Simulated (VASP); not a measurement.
# Sn in VASP: further runs

Runs on Sn. Level: PBE. Tasks: single point.

All numbers are computed with VASP 6.6.1; they aren't measurements. Logs are shortened: lines on timing, memory, paths and dates and some standing lists are left out, and cuts for length are marked.

## 1. The cell of the first run

The cell holds a slab with vacuum, 6 atoms: a = 4.706 Å, b = 4.706 Å, c = 24.646 Å, α = 90.00°, β = 90.00°, γ = 120.00°.

## 2. Single point, PBE

Input file INCAR:

```
PREC = Accurate
ENCUT = 520
EDIFF = 1E-6
ISMEAR = -1
SIGMA = 0.02
LREAL = F
LASPH = T
NELM = 100
ALGO = Normal
ISIF = 2
LWAVE = F
LCHARG = F
LDIPOL = T
IDIPOL = 3
DIPOL = 0.5 0.5 0.500
GGA = PE
NBANDS = 51
```

Input file KPOINTS:

```
regular mesh
0
Gamma
  6 6 1
```

Input file POSCAR:

```
Sn
1.0
    4.7064645914      0.0000000000      0.0000000000
   -2.3532322957      4.0759178981      0.0000000000
    0.0000000000      0.0000000000     24.6463000000
Sn
6
Direct
    0.0000000000      0.0000000000      0.3245917733
    0.3333333340      0.6666666660      0.3635713786
    0.3333333340      0.6666666660      0.4805101964
    0.6666666670      0.3333333330      0.5194898027
    0.6666666670      0.3333333330      0.6364286205
    0.0000000000      0.0000000000      0.6754082267
```

Potentials or basis: VASP PAW PBE potentials, release 64 (Sn_d).

The run is started by

```console
cat potpaw_PBE.64/Sn_d/POTCAR > POTCAR
mpirun -np 1 vasp_std > vasp.out
```

OUTCAR:

```text
PREC = Accurate
   ENCUT = 520
   EDIFF = 1E-6
   ISMEAR = -1
   LREAL = F
   LASPH = T
   NELM = 100
   ISIF = 2
   GGA = PE

 ion  position               nearest neighbor table
   1  0.000  0.000  0.325-   2 2.88   2 2.88   2 2.88
   2  0.333  0.667  0.364-   1 2.88   1 2.88   3 2.88   1 2.88
   3  0.333  0.667  0.481-   2 2.88   4 2.88   4 2.88   4 2.88
   4  0.667  0.333  0.519-   5 2.88   3 2.88   3 2.88   3 2.88
   5  0.667  0.333  0.636-   6 2.88   4 2.88   6 2.88   6 2.88
   6  0.000  0.000  0.675-   5 2.88   5 2.88   5 2.88

  LATTYP: Found a hexagonal cell.
 ALAT       =     4.7064645914
 C/A-ratio  =     5.2366908369

  Lattice vectors:

 A1 = (   4.7064645914,   0.0000000000,   0.0000000000)
 A2 = (  -2.3532322957,   4.0759178981,   0.0000000000)
 A3 = (   0.0000000000,   0.0000000000,  24.6463000000)

Analysis of symmetry for initial positions (statically):
=====================================================================
 Subroutine PRICEL returns:
 Original cell was already a primitive cell.

 Routine SETGRP: Setting up the symmetry group for a
 hexagonal supercell.

 Subroutine GETGRP returns: Found 12 space group operations
 (whereof 12 operations were pure point group operations)
 out of a pool of 24 trial point group operations.

The static configuration has the point symmetry D_3d.

Analysis of symmetry for dynamics (positions and initial velocities):
=====================================================================
 Subroutine PRICEL returns:
 Original cell was already a primitive cell.

 Routine SETGRP: Setting up the symmetry group for a
 hexagonal supercell.

 Subroutine GETGRP returns: Found 12 space group operations
 (whereof 12 operations were pure point group operations)
 out of a pool of 24 trial point group operations.

The dynamic configuration has the point symmetry D_3d.

 Subroutine INISYM returns: Found 12 space group operations
 (whereof 12 operations are pure point group operations),
 and found     1 'primitive' translations

----------------------------------------------------------------------------------------

                                     Primitive cell

  volume of cell :     472.7940

  direct lattice vectors                    reciprocal lattice vectors
     4.706464591  0.000000000  0.000000000     0.212473712  0.122671755  0.000000000
    -2.353232296  4.075917898  0.000000000     0.000000000  0.245343509  0.000000000
     0.000000000  0.000000000 24.646300000     0.000000000  0.000000000  0.040574042

  length of vectors
     4.706464591  4.706464591 24.646300000     0.245343509  0.245343509  0.040574042

  position of ions in fractional coordinates (direct lattice)
     0.000000000  0.000000000  0.324591773
     0.333333334  0.666666666  0.363571379
     0.333333334  0.666666666  0.480510196
     0.666666667  0.333333333  0.519489803
     0.666666667  0.333333333  0.636428620
     0.000000000  0.000000000  0.675408227

  ion indices of the primitive-cell ions
   primitive index   ion index
                 1           1
                 2           2
                 3           3
                 4           4
                 5           5
                 6           6

----------------------------------------------------------------------------------------

 KPOINTS: regular mesh

Automatic generation of k-mesh.
 Grid dimensions read from file:
 generate k-points for:    6    6    1

 Generating k-lattice:

  Cartesian coordinates                     Fractional coordinates (reciprocal lattice)
     0.035412285  0.020445292  0.000000000     0.166666667  0.000000000  0.000000000
     0.000000000  0.040890585  0.000000000     0.000000000  0.166666667  0.000000000
     0.000000000  0.000000000  0.040574042     0.000000000  0.000000000  1.000000000

  Length of vectors
     0.040890585  0.040890585  0.040574042

  Shift w.r.t. Gamma in fractional coordinates (k-lattice)
     0.000000000  0.000000000  0.000000000

 Subroutine IBZKPT returns following result:
 ===========================================

 Found      7 irreducible k-points:

 Following reciprocal coordinates:
            Coordinates               Weight
  0.000000  0.000000  0.000000      1.000000
  0.166667  0.000000  0.000000      6.000000
  0.333333  0.000000  0.000000      6.000000
  0.500000  0.000000  0.000000      3.000000
  0.166667  0.166667  0.000000      6.000000
  0.333333  0.166667  0.000000     12.000000
  0.333333  0.333333  0.000000      2.000000
   k-points           NKPTS =      7   k-points in BZ     NKDIM =      7   number of bands    NBANDS=     51
   number of dos      NEDOS =    301   number of ions     NIONS =      6
   total plane-waves  NPLWV = 248832
   dimension x,y,z NGX =    36 NGY =   36 NGZ =  192
   dimension x,y,z NGXF=    72 NGYF=   72 NGZF=  384
   ions per type =               6
   NGX,Y,Z   is equivalent  to a cutoff of  12.72, 12.72, 12.95 a.u.
   NGXF,Y,Z  is equivalent  to a cutoff of  25.43, 25.43, 25.90 a.u.
 SYSTEM =  unknown system
   PREC   = accura    normal or accurate (medium, high low for compatibility)
   ISTART =      0    job   : 0-new  1-cont  2-samecut
   ICHARG =      2    charge: 1-file 2-atom 10-const
   ISPIN  =      1    spin polarized calculation?
   LNONCOLLINEAR =      F non collinear calculations
   LSORBIT =      F    spin-orbit coupling
   LASPH  =      T    aspherical Exc in radial PAW
   ENCUT  =  520.0 eV  38.22 Ry    6.18 a.u.   8.75  8.75 45.83*2*pi/ulx,y,z
   NELM   =    100;   NELMIN=  2; NELMDL= -5     # of ELM steps
   EDIFF  = 0.1E-05   stopping-criterion for ELM
   LREAL  =      F    real-space projection
   EDIFFG = 0.1E-04   stopping-criterion for IOM
   NSW    =      0    number of steps for IOM
   IBRION =     -1    ionic relax: 0-MD 1-quasi-New 2-CG
   NFREE  =      0    steps in history (QN), initial steepest desc. (CG)
   ISIF   =      2    stress and relaxation
   ISYM   =      2    0-nonsym 1-usesym 2-fastsym
   POTIM  = 0.5000    time-step for ionic-motion
   TEBEG  =    0.0;   TEEND  =   0.0 temperature during run
   PSTRESS=    0.0 pullay stress
   NELECT =      84.0000    total number of electrons
   NUPDOWN=      -1.0000    fix difference up-down
   EMIN   =  10.00;   EMAX   =-10.00  energy-range for DOS
   EFERMI =   0.00;   METHOD = LEGACY
   ISMEAR =    -1;   SIGMA  =   0.02  broadening in eV -4-tet -1-fermi 0-gaus
   EFERMI_NEDOS =   21; number of points for ismear=-14 and -15
   IALGO  =     38    algorithm
   IMIX   =      4    mixing-type and parameters
     AMIX     =   0.40;   BMIX     =  1.00
     AMIX_MAG =   1.60;   BMIX_MAG =  1.00
  volume/ion in A,a.u.               =      78.80       531.76
  Fermi-wavevector in a.u.,A,eV,Ry     =   0.920331  1.739173 11.524253  0.847009
  Thomas-Fermi vector in A             =   2.045624
   LORBIT       =      0    0 simple, 1 ext, 2 COOP (PROOUT), +10 PAW based schemes
   GGA     = PE    functional components
   LHFCALC =     F    Hartree Fock is set to
   AEXX    =    0.0000 exact exchange contribution
   IVDW    =     0    specifies the selected vdW correction
   LEPSILON=     F    determine dielectric tensor
   LRPA    =     F    only Hartree local field effects (RPA)
 non-spin polarized calculation
  energy-cutoff  :      520.00
  volume of cell :      472.79
 maximum number of plane-waves:     12747
 NGX is ok and might be reduce to    36

 dipolmoment           0.000000      0.000000     -0.000000 electrons x Angstroem

 number of electron      84.0000059 magnetization

 dipolmoment           0.000000      0.000000      0.000000 electrons x Angstroem

 Free energy of the ion-electron system (eV)
  ---------------------------------------------------
  ext. energy  EPLUGINS =         0.00000000
  ---------------------------------------------------
  free energy    TOTEN  =       -21.56790827 eV

  energy without entropy =      -21.56096418  energy(sigma->0) =      -21.56443622

 E-fermi :  -0.0798     XC(G=0):  -4.5287

 val. band max:       -0.2074525969   @ k =   0.1667   0.1667   0.0000
 cond. band min:      -0.0458186841   @ k =   0.3333   0.3333   0.0000
 fundamental gap:      0.1616339127
 Fermi energy:        -0.0798417512

 k-point     1 :       0.0000    0.0000    0.0000
  band No.  band energies     occupation
      1     -21.5490      2.00000
      2     -21.5490      2.00000
      3     -21.5198      2.00000
      4     -21.5044      2.00000
      5     -21.4727      2.00000
      6     -21.4727      2.00000
[... 43 lines left out ...]
     50       3.1171      0.00000
     51       3.2903      0.00000

 k-point     2 :       0.1667    0.0000    0.0000
  band No.  band energies     occupation
      1     -21.5641      2.00000
      2     -21.5545      2.00000
      3     -21.5307      2.00000
      4     -21.4883      2.00000
      5     -21.4621      2.00000
      6     -21.4576      2.00000
[... 43 lines left out ...]
     50       3.3713      0.00000
     51       3.7662      0.00000

 k-point     3 :       0.3333    0.0000    0.0000
  band No.  band energies     occupation
      1     -21.5735      2.00000
      2     -21.5610      2.00000
      3     -21.5491      2.00000
      4     -21.4699      2.00000
      5     -21.4484      2.00000
      6     -21.4349      2.00000
[... 43 lines left out ...]
     50       4.1842      0.00000
     51       4.5967      0.00000

 k-point     4 :       0.5000    0.0000    0.0000
  band No.  band energies     occupation
      1     -21.5703      2.00000
      2     -21.5628      2.00000
      3     -21.5613      2.00000
      4     -21.4550      2.00000
      5     -21.4445      2.00000
      6     -21.4351      2.00000
[... 43 lines left out ...]
     50       4.5162      0.00000
     51       4.8376      0.00000

 k-point     5 :       0.1667    0.1667    0.0000
  band No.  band energies     occupation
      1     -21.5713      2.00000
      2     -21.5650      2.00000
      3     -21.5434      2.00000
      4     -21.4713      2.00000
      5     -21.4455      2.00000
      6     -21.4450      2.00000
[... 43 lines left out ...]
     50       3.9087      0.00000
     51       4.0308      0.00000

 k-point     6 :       0.3333    0.1667    0.0000
  band No.  band energies     occupation
      1     -21.5735      2.00000
      2     -21.5704      2.00000
      3     -21.5592      2.00000
      4     -21.4494      2.00000
      5     -21.4446      2.00000
      6     -21.4374      2.00000
[... 43 lines left out ...]
     50       4.0414      0.00000
     51       4.7152      0.00000

 k-point     7 :       0.3333    0.3333    0.0000
  band No.  band energies     occupation
      1     -21.5807      2.00000
      2     -21.5674      2.00000
      3     -21.5674      2.00000
      4     -21.4519      2.00000
      5     -21.4519      2.00000
      6     -21.4229      2.00000
[... 43 lines left out ...]
     50       4.6098      0.00000
     51       4.6098      0.00000

------------------------ aborting loop because EDIFF is reached ----------------------------------------

 vacuum level on the upper side and lower side of the slab       (xc-potential included)        -0.104        -0.104

  FORCE on cell =-STRESS in cart. coord.  units (eV):
  Direction    XX          YY          ZZ          XY          YZ          ZX
  --------------------------------------------------------------------------------------
  -------------------------------------------------------------------------------------
  Total       -0.4339046     -0.4339046      1.3072381      0.0000000     -0.0000000      0.0000000
  in kB       -1.4703910     -1.4703910      4.4298941      0.0000000     -0.0000000      0.0000000
  external PRESSURE =       0.4963707 kB  Pullay stress =       0.0000000 kB

 VOLUME and BASIS-vectors are now :
 -----------------------------------------------------------------------------
  energy-cutoff  :      520.00
  volume of cell :      472.79
      direct lattice vectors                 reciprocal lattice vectors
     4.706464591  0.000000000  0.000000000     0.212473712  0.122671755  0.000000000
    -2.353232296  4.075917898  0.000000000     0.000000000  0.245343509  0.000000000
     0.000000000  0.000000000 24.646300000     0.000000000  0.000000000  0.040574042

 POSITION                                       TOTAL-FORCE (eV/Angst)
 -----------------------------------------------------------------------------------
      0.00000      0.00000      7.99999        -0.000000      0.000000      0.016555
      0.00000      2.71728      8.96069        -0.000000     -0.000000     -0.260304
      0.00000      2.71728     11.84280        -0.000000     -0.000000      0.224420
      2.35323      1.35864     12.80350         0.000000      0.000000     -0.224420
      2.35323      1.35864     15.68561         0.000000      0.000000      0.260304
      0.00000      0.00000     16.64631         0.000000     -0.000000     -0.016555
 -----------------------------------------------------------------------------------
    total drift:                               -0.000008      0.000004      0.000044

  FREE ENERGIE OF THE ION-ELECTRON SYSTEM (eV)
  ---------------------------------------------------
  free  energy   TOTEN  =       -21.5679082677 eV

  energy  without entropy=      -21.5609641765  energy(sigma->0) =      -21.56443622

 vacuum level on the upper side and lower side of the slab         4.097         4.097
```

Wall time 3 min (1 thread of AMD EPYC 9R45 (Zen 5), shared host); peak memory 0.54 GiB.

Results:

| Quantity | Value |
| --- | --- |
| Free energy | -21.5679 eV |
| Largest force | 0.260 eV/Å |
| Band gap on the k mesh | zero (bands 42 and 43 overlap by 0.07 eV) |

Forces on the atoms (eV/Å):
```
Sn   0.000  0.000  0.017
Sn   0.000  0.000 -0.260
Sn   0.000  0.000  0.224
Sn   0.000  0.000 -0.224
Sn   0.000  0.000  0.260
Sn   0.000  0.000 -0.017
```

Caveat: spin-orbit coupling is left out, which moves the levels of the heavy elements.

## 3. Single point, PBE

Input file INCAR:

```
SYSTEM = Sn
ALGO     = Normal         ! electronic algorithm
DIPOL    = 0.5 0.5 0.500
EDIFF    = 1E-6           ! SCF threshold, eV
ENCUT    = 520            ! plane-wave cutoff, eV
GGA      = PE             ! functional
IDIPOL   = 3            
ISIF     = 2              ! what is computed and relaxed
ISMEAR   = -1             ! smearing method
LASPH    = .TRUE.         ! aspherical terms in the spheres
LCHARG   = .FALSE.        ! write CHGCAR
LDIPOL   = .TRUE.       
LREAL    = .FALSE.        ! projectors in reciprocal space
LWAVE    = .FALSE.        ! write WAVECAR
NBANDS   = 51             ! bands
NELM     = 100            ! most SCF steps
PREC     = Accurate       ! precision mode
SIGMA    = 0.02           ! smearing width, eV
```

Input file KPOINTS:

```
k-points
0
G
  6 6 1
  0 0 0
```

Input file POSCAR:

```
Sn
1.0
    4.7064645914      0.0000000000      0.0000000000
   -2.3532322957      4.0759178981      0.0000000000
    0.0000000000      0.0000000000     24.6463000000
Sn
6
Direct
    0.0000000000      0.0000000000      0.3225440249
    0.3333333333      0.6666666667      0.3608059492
    0.3333333333      0.6666666667      0.4807456794
    0.6666666667      0.3333333333      0.5192543282
    0.6666666667      0.3333333333      0.6391940553
    0.0000000000      0.0000000000      0.6774559612
```

Potentials or basis: VASP PAW PBE potentials, release 64 (Sn_d).

The run is started by

```console
cat potpaw_PBE.64/Sn_d/POTCAR > POTCAR
mpirun -np 1 vasp_std > vasp.out
```

Wall time 3 min (1 thread of AMD EPYC 9R45 (Zen 5), shared host); peak memory 0.56 GiB.

The run converged. Its results:

| Property | Result |
| --- | --- |
| Free energy | -21.5850 eV |
| Band gap on the k mesh | zero (bands 42 and 43 overlap by 0.03 eV) |

Forces in eV/Å, atoms in the order of the input:
```
Sn   0.000  0.000  0.001
Sn   0.000  0.000 -0.002
Sn   0.000  0.000 -0.002
Sn   0.000  0.000  0.002
Sn   0.000  0.000  0.002
Sn   0.000  0.000 -0.001
```

Levels at points of the mesh, in eV from the Fermi level:
```tsv
k point	band 38	band 39	band 40	band 41	band 42	band 43	band 44	band 45	band 46	band 47
(0.00, 0.00, 0.00)	-0.67	-0.29	-0.29	0.05	0.05	0.06	0.32	0.77	1.01	2.68
(0.50, 0.00, 0.00)	-1.98	-1.87	-1.44	-1.07	-0.78	0.07	1.17	1.39	1.45	1.89
```

Caveat: spin-orbit coupling is left out, which moves the levels of the heavy elements.

## 4. Single point, PBE

Input file INCAR:

```
  ALGO = Normal
  DIPOL = 0.5 0.5 0.500
  EDIFF = 1E-6
  ENCUT = 520
  GGA = PE
  IDIPOL = 3
  ISIF = 2
  ISMEAR = -1
  LASPH = True
  LCHARG = True
  LDIPOL = True
  LELF = True
  LREAL = False
  LVACPOTAV = True
  LVHAR = True
  LWAVE = False
  NBANDS = 51
  NELM = 100
  PREC = Accurate
  SIGMA = 0.02
```

Input file KPOINTS:

```
k-points
0
Gamma
  6 6 1
```

POSCAR is that of step 3.

The run is started by

```console
cat potpaw_PBE.64/Sn_d/POTCAR > POTCAR
mpirun -np 1 vasp_std > vasp.out
```

Run time: 3.1 min. Hardware: 1 thread of AMD EPYC 9R45 (Zen 5), shared host; peak memory 0.56 GiB.

The run converged. Its results:

```yaml
Free_energy: -21.5850 eV
Band_gap_on_the_k_mesh: zero (bands 42 and 43 overlap by 0.03 eV)
```

Forces on the atoms (eV/Å):
```
Sn   0.000  0.000  0.001
Sn   0.000  0.000 -0.002
Sn   0.000  0.000 -0.002
Sn   0.000  0.000  0.002
Sn   0.000  0.000  0.002
Sn   0.000  0.000 -0.001
```

Levels at points of the mesh, in eV from the Fermi level:
```
           k point  band 40  band 41  band 42  band 43  band 44  band 45
(0.00, 0.00, 0.00)    -0.29     0.05     0.05     0.06     0.32     0.77
(0.50, 0.00, 0.00)    -1.44    -1.07    -0.78     0.07     1.17     1.39
```

Caveat: spin-orbit coupling is left out, which moves the levels of the heavy elements.

## 5. Single point, PBE

Input file INCAR:

```
PREC     = Accurate       # precision mode
ENCUT    = 520            # plane-wave cutoff, eV
EDIFF    = 1E-7           # SCF threshold, eV
ISMEAR   = -1             # smearing method
SIGMA    = 0.02           # smearing width, eV
LREAL    = False          # projectors in reciprocal space
LASPH    = True           # aspherical terms in the spheres
NELM     = 100            # most SCF steps
ALGO     = Normal         # electronic algorithm
ISIF     = 2              # what is computed and relaxed
LWAVE    = False          # write WAVECAR
LCHARG   = False          # write CHGCAR
GGA      = PE             # functional
NBANDS   = 51             # bands
```

Input file KPOINTS:

```
Automatic mesh
0
Gamma
  6 6 1
```

POSCAR is that of step 4.

The run is started by

```console
cat potpaw_PBE.64/Sn_d/POTCAR > POTCAR
mpirun -np 1 vasp_std > vasp.out
```

Run time: 3.6 min. Hardware: 1 thread of AMD EPYC 9R45 (Zen 5), shared host; peak memory 0.55 GiB.

The run converged. Its results:

* Free energy: -21.5850 eV
* Band gap on the k mesh: zero (bands 42 and 43 overlap by 0.03 eV)

Forces in eV/Å, atoms in the order of the input:
```
Sn   0.000  0.000  0.001
Sn   0.000  0.000 -0.002
Sn   0.000  0.000 -0.002
Sn   0.000  0.000  0.002
Sn   0.000  0.000  0.002
Sn   0.000  0.000 -0.001
```

Levels at points of the mesh, in eV from the Fermi level:
```tsv
k point	band 38	band 39	band 40	band 41	band 42	band 43	band 44	band 45	band 46	band 47
(0.00, 0.00, 0.00)	-0.67	-0.29	-0.29	0.05	0.05	0.06	0.32	0.77	1.01	2.68
(0.50, 0.00, 0.00)	-1.98	-1.87	-1.44	-1.07	-0.78	0.07	1.17	1.39	1.45	1.89
```

Caveat: there is no dipole correction, which matters where the two faces differ; spin-orbit coupling is left out, which moves the levels of the heavy elements.

## 6. Summary

| cell | dipole correction | gap on the mesh (eV) |
| --- | --- | --- |
| as given, atomic positions A | yes | none |
| as given, atomic positions B | yes | none |
| as given, atomic positions B | no | none |

Alike in all rows: task single point; level PBE; potentials or basis VASP PAW PBE potentials, release 64 (Sn_d); no spin polarisation; k mesh 6 × 6 × 1; cutoff (eV) 520; smearing fermi-dirac 0.02 eV.

Caveats: spin-orbit coupling is left out, which moves the levels of the heavy elements; there is no dipole correction, which matters where the two faces differ (at least some runs).

Total energies depend on the potentials used, so only differences within one code and one set of settings carry meaning.

The gap in the log of VASP goes by the Fermi energy; the results here count the filled bands.